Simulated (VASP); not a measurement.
# CdSe (P6_3mc) in VASP: relaxation of shape and atoms at fixed volume with PBE

Aim: the relaxation of shape and atoms at fixed volume of CdSe with PBE.

Everything below comes from runs of VASP 6.6.1. Logs are shortened: lines on timing, memory, paths and dates and some standing lists are left out, and cuts for length are marked.

### 1 The cell of the first run

It takes space group P6_3mc (No. 186, hexagonal). Conventional cell: a = 4.525 Å, b = 4.525 Å, c = 7.384 Å, α = 90.00°, β = 90.00°, γ = 120.00°. Within 3.6 Å of Cd (site symmetry 3m) lie 4 Se at 2.77 to 2.78 Å. Se (site symmetry 3m) has 4 Cd at 2.77 to 2.78 Å within 3.6 Å.

### 2 Relaxation of shape and atoms at fixed volume, PBE (32.73 Å³/atom)

Contents of INCAR:

```
PREC = Accurate ; ENCUT = 600
EDIFF = 1E-6 ; ISMEAR = 0
SIGMA = 0.02 ; LREAL = False
LASPH = True ; NELM = 80
ALGO = Normal ; ISIF = 4
LWAVE = False ; LCHARG = False
GGA = PE ; IBRION = 2
NSW = 50 ; EDIFFG = -0.01
```

Contents of KPOINTS:

```
Automatic mesh
0
Gamma
  12 12 6
```

Contents of POSCAR:

```
CdSe
1.0
    4.5248755246      0.0000000000      0.0000000000
   -2.2624377623      3.9186571532      0.0000000000
    0.0000000000      0.0000000000      7.3844629658
Cd Se
2 2
Direct
    0.3333333333      0.6666666667      0.0045810803
    0.6666666667      0.3333333333      0.5045810803
    0.3333333333      0.6666666667      0.3804189197
    0.6666666667      0.3333333333      0.8804189197
```

Potentials or basis: VASP PAW PBE potentials, release 64 (Cd, Se).

The run is started by

```
$ cat potpaw_PBE.64/Cd/POTCAR potpaw_PBE.64/Se/POTCAR > POTCAR
$ mpirun -np 1 vasp_std > vasp.out
```

OUTCAR:

```text
PREC = Accurate
   ENCUT = 600
   EDIFF = 1E-6
   ISMEAR = 0
   LREAL = False
   LASPH = True
   NELM = 80
   ISIF = 4
   GGA = PE
   IBRION = 2
   NSW = 50
   EDIFFG = -0.01

 ion  position               nearest neighbor table
   1  0.333  0.667  0.005-   4 2.77   4 2.77   4 2.77   3 2.78
   2  0.667  0.333  0.505-   3 2.77   3 2.77   3 2.77   4 2.78
   3  0.333  0.667  0.380-   2 2.77   2 2.77   2 2.77   1 2.78
   4  0.667  0.333  0.880-   1 2.77   1 2.77   1 2.77   2 2.78

  LATTYP: Found a hexagonal cell.
 ALAT       =     4.5248755246
 C/A-ratio  =     1.6319704102

  Lattice vectors:

 A1 = (   4.5248755246,   0.0000000000,   0.0000000000)
 A2 = (  -2.2624377623,   3.9186571532,   0.0000000000)
 A3 = (   0.0000000000,   0.0000000000,   7.3844629658)

Analysis of symmetry for initial positions (statically):
=====================================================================
 Subroutine PRICEL returns:
 Original cell was already a primitive cell.

 Routine SETGRP: Setting up the symmetry group for a
 hexagonal supercell.

 Subroutine GETGRP returns: Found 12 space group operations
 (whereof  6 operations were pure point group operations)
 out of a pool of 24 trial point group operations.

The static configuration has the point symmetry C_3v.
 The point group associated with its full space group is C_6v.

Analysis of symmetry for dynamics (positions and initial velocities):
=====================================================================
 Subroutine PRICEL returns:
 Original cell was already a primitive cell.

 Routine SETGRP: Setting up the symmetry group for a
 hexagonal supercell.

 Subroutine GETGRP returns: Found 12 space group operations
 (whereof  6 operations were pure point group operations)
 out of a pool of 24 trial point group operations.

The dynamic configuration has the point symmetry C_3v.
 The point group associated with its full space group is C_6v.

 Subroutine INISYM returns: Found 12 space group operations
 (whereof  6 operations are pure point group operations),
 and found     1 'primitive' translations

----------------------------------------------------------------------------------------

                                     Primitive cell

  volume of cell :     130.9371

  direct lattice vectors                    reciprocal lattice vectors
     4.524875525  0.000000000  0.000000000     0.221000555  0.127594730  0.000000000
    -2.262437762  3.918657153  0.000000000     0.000000000  0.255189459  0.000000000
     0.000000000  0.000000000  7.384462966     0.000000000  0.000000000  0.135419462

  length of vectors
     4.524875525  4.524875525  7.384462966     0.255189459  0.255189459  0.135419462

  position of ions in fractional coordinates (direct lattice)
     0.333333333  0.666666667  0.004581080
     0.666666667  0.333333333  0.504581080
     0.333333333  0.666666667  0.380418920
     0.666666667  0.333333333  0.880418920

  ion indices of the primitive-cell ions
   primitive index   ion index
                 1           1
                 2           2
                 3           3
                 4           4

----------------------------------------------------------------------------------------

 KPOINTS: Automatic mesh

Automatic generation of k-mesh.
 Grid dimensions read from file:
 generate k-points for:   12   12    6

 Generating k-lattice:

  Cartesian coordinates                     Fractional coordinates (reciprocal lattice)
     0.018416713  0.010632894  0.000000000     0.083333333  0.000000000  0.000000000
     0.000000000  0.021265788  0.000000000     0.000000000  0.083333333  0.000000000
     0.000000000  0.000000000  0.022569910     0.000000000  0.000000000  0.166666667

  Length of vectors
     0.021265788  0.021265788  0.022569910

  Shift w.r.t. Gamma in fractional coordinates (k-lattice)
     0.000000000  0.000000000  0.000000000

 Subroutine IBZKPT returns following result:
 ===========================================

 Found     76 irreducible k-points:

 Following reciprocal coordinates:
            Coordinates               Weight
  0.000000  0.000000  0.000000      1.000000
  0.083333  0.000000  0.000000      6.000000
  0.166667  0.000000  0.000000      6.000000
  0.250000  0.000000  0.000000      6.000000
  0.333333  0.000000  0.000000      6.000000
  0.416667  0.000000  0.000000      6.000000
[... 16 lines left out ...]
  0.250000  0.000000  0.166667     12.000000
  0.333333  0.000000  0.166667     12.000000
 [... further k-points ...]
   k-points           NKPTS =     76   k-points in BZ     NKDIM =     76   number of bands    NBANDS=     22
   number of dos      NEDOS =    301   number of ions     NIONS =      4
   total plane-waves  NPLWV =  77760
   dimension x,y,z NGX =    36 NGY =   36 NGZ =   60
   dimension x,y,z NGXF=    72 NGYF=   72 NGZF=  120
   ions per type =               2   2
   NGX,Y,Z   is equivalent  to a cutoff of  13.23, 13.23, 13.51 a.u.
   NGXF,Y,Z  is equivalent  to a cutoff of  26.45, 26.45, 27.02 a.u.
 SYSTEM =  unknown system
   PREC   = accura    normal or accurate (medium, high low for compatibility)
   ISTART =      0    job   : 0-new  1-cont  2-samecut
   ICHARG =      2    charge: 1-file 2-atom 10-const
   ISPIN  =      1    spin polarized calculation?
   LNONCOLLINEAR =      F non collinear calculations
   LSORBIT =      F    spin-orbit coupling
   LASPH  =      T    aspherical Exc in radial PAW
   ENCUT  =  600.0 eV  44.10 Ry    6.64 a.u.   9.04  9.04 14.75*2*pi/ulx,y,z
   NELM   =     80;   NELMIN=  2; NELMDL= -5     # of ELM steps
   EDIFF  = 0.1E-05   stopping-criterion for ELM
   LREAL  =      F    real-space projection
   EDIFFG = -.1E-01   stopping-criterion for IOM
   NSW    =     50    number of steps for IOM
   IBRION =      2    ionic relax: 0-MD 1-quasi-New 2-CG
   NFREE  =      1    steps in history (QN), initial steepest desc. (CG)
   ISIF   =      4    stress and relaxation
   ISYM   =      2    0-nonsym 1-usesym 2-fastsym
   POTIM  = 0.5000    time-step for ionic-motion
   TEBEG  =    0.0;   TEEND  =   0.0 temperature during run
   PSTRESS=    0.0 pullay stress
   NELECT =      36.0000    total number of electrons
   NUPDOWN=      -1.0000    fix difference up-down
   EMIN   =  10.00;   EMAX   =-10.00  energy-range for DOS
   EFERMI =   0.00;   METHOD = LEGACY
   ISMEAR =     0;   SIGMA  =   0.02  broadening in eV -4-tet -1-fermi 0-gaus
   EFERMI_NEDOS =   21; number of points for ismear=-14 and -15
   IALGO  =     38    algorithm
   IMIX   =      4    mixing-type and parameters
     AMIX     =   0.40;   BMIX     =  1.00
     AMIX_MAG =   1.60;   BMIX_MAG =  1.00
  volume/ion in A,a.u.               =      32.73       220.90
  Fermi-wavevector in a.u.,A,eV,Ry     =   1.064522  2.011655 15.418224  1.133208
  Thomas-Fermi vector in A             =   2.200043
   LORBIT       =      0    0 simple, 1 ext, 2 COOP (PROOUT), +10 PAW based schemes
   GGA     = PE    functional components
   LHFCALC =     F    Hartree Fock is set to
   AEXX    =    0.0000 exact exchange contribution
   IVDW    =     0    specifies the selected vdW correction
   LEPSILON=     F    determine dielectric tensor
   LRPA    =     F    only Hartree local field effects (RPA)
 conjugate gradient relaxation of ions
 non-spin polarized calculation
 Gauss-broadening in eV      SIGMA  =   0.02
  energy-cutoff  :      600.00
  volume of cell :      130.94
 maximum number of plane-waves:      4398
   NGX = 19   NGY = 19   NGZ = 29

 number of electron      35.9999985 magnetization

 Free energy of the ion-electron system (eV)
  ---------------------------------------------------
  ext. energy  EPLUGINS =         0.00000000
  ---------------------------------------------------
  free energy    TOTEN  =       -10.87182594 eV

  energy without entropy =      -10.87182594  energy(sigma->0) =      -10.87182594

 E-fermi :  -0.0323     XC(G=0):  -8.2094

 val. band max:       -0.1405254983   @ k =   0.0000   0.0000   0.0000
 cond. band min:       0.1934760650   @ k =   0.0000   0.0000   0.0000
 fundamental gap:      0.3340015633
 Fermi energy:        -0.0322935698

 k-point     1 :       0.0000    0.0000    0.0000
  band No.  band energies     occupation
      1     -12.0063      2.00000
      2     -11.7489      2.00000
      3      -7.6832      2.00000
      4      -7.6794      2.00000
      5      -7.6794      2.00000
      6      -7.6364      2.00000
[... 14 lines left out ...]
     21       5.6751      0.00000
     22       5.6751      0.00000

 k-point     2 :       0.0833    0.0000    0.0000
  band No.  band energies     occupation
      1     -11.9913      2.00000
      2     -11.7419      2.00000
      3      -7.6792      2.00000
      4      -7.6743      2.00000
      5      -7.6655      2.00000
      6      -7.6301      2.00000
[... 14 lines left out ...]
     21       5.4513      0.00000
     22       5.7651      0.00000

 k-point     3 :       0.1667    0.0000    0.0000
  band No.  band energies     occupation
      1     -11.9496      2.00000
      2     -11.7234      2.00000
      3      -7.6666      2.00000
      4      -7.6610      2.00000
      5      -7.6274      2.00000
      6      -7.6110      2.00000
[... 14 lines left out ...]
     21       5.0826      0.00000
     22       5.9724      0.00000
[... 476 lines left out ...]
 k-point    23 :       0.2500    0.0000    0.1667
  band No.  band energies     occupation
      1     -11.8769      2.00000
      2     -11.7121      2.00000
      3      -7.6472      2.00000
      4      -7.6411      2.00000
      5      -7.5941      2.00000
      6      -7.5899      2.00000
[... 14 lines left out ...]
     21       4.9005      0.00000
     22       5.3557      0.00000

 k-point    24 :       0.3333    0.0000    0.1667
  band No.  band energies     occupation
      1     -11.8159      2.00000
      2     -11.6895      2.00000
      3      -7.6352      2.00000
      4      -7.6270      2.00000
      5      -7.5696      2.00000
      6      -7.5660      2.00000
[... 14 lines left out ...]
     21       4.8766      0.00000
     22       5.1629      0.00000

 [... further k-points ...]

------------------------ aborting loop because EDIFF is reached ----------------------------------------

  FORCE on cell =-STRESS in cart. coord.  units (eV):
  Direction    XX          YY          ZZ          XY          YZ          ZX
  --------------------------------------------------------------------------------------
  -------------------------------------------------------------------------------------
  Total       -2.6782184     -2.6782184     -2.6724196      0.0000000     -0.0000000     -0.0000000
  in kB      -32.7713065    -32.7713064    -32.7003505      0.0000000     -0.0000000     -0.0000000
  external PRESSURE =     -32.7476545 kB  Pullay stress =       0.0000000 kB

 VOLUME and BASIS-vectors are now :
 -----------------------------------------------------------------------------
  energy-cutoff  :      600.00
  volume of cell :      130.94
      direct lattice vectors                 reciprocal lattice vectors
     4.524875525  0.000000000  0.000000000     0.221000555  0.127594730  0.000000000
    -2.262437762  3.918657153  0.000000000     0.000000000  0.255189459  0.000000000
     0.000000000  0.000000000  7.384462966     0.000000000  0.000000000  0.135419462

 POSITION                                       TOTAL-FORCE (eV/Angst)
 -----------------------------------------------------------------------------------
     -0.00000      2.61244      0.03383         0.000000     -0.000000     -0.004770
      2.26244      1.30622      3.72606        -0.000000      0.000000     -0.004770
     -0.00000      2.61244      2.80919         0.000000     -0.000000      0.004770
      2.26244      1.30622      6.50142         0.000000      0.000000      0.004770
 -----------------------------------------------------------------------------------
    total drift:                               -0.000000      0.000000     -0.000539

  FREE ENERGIE OF THE ION-ELECTRON SYSTEM (eV)
  ---------------------------------------------------
  free  energy   TOTEN  =       -10.8718259427 eV

  energy  without entropy=      -10.8718259427  energy(sigma->0) =      -10.87182594

 reached required accuracy - stopping structural energy minimisation
```

It took 5.2 min on 1 thread of AMD EPYC 7R13, shared host; peak memory 0.43 GiB.

What came out:

| Property | Result |
| --- | --- |
| Free energy | -10.8718 eV |
| Pressure after relaxing | -3.3 GPa |
| Largest force after relaxing | 0.005 eV/Å |
| Band gap on the k mesh | 0.33 eV |

Forces on the atoms (eV/Å):
```
Cd   0.000  0.000 -0.005
Cd   0.000  0.000 -0.005
Se   0.000  0.000  0.005
Se   0.000  0.000  0.005
```

Final structure:
```
Cd Se
1.0
     4.52488    0.00000    0.00000
    -2.26244    3.91866    0.00000
     0.00000    0.00000    7.38446
Cd Se
2 2
Direct
  0.33333 0.66667 0.00458
  0.66667 0.33333 0.50458
  0.33333 0.66667 0.38042
  0.66667 0.33333 0.88042
```

Caveat: the relaxation stopped at its first step, so nothing moved; semilocal functionals underestimate gaps, and a narrow one can read as zero.
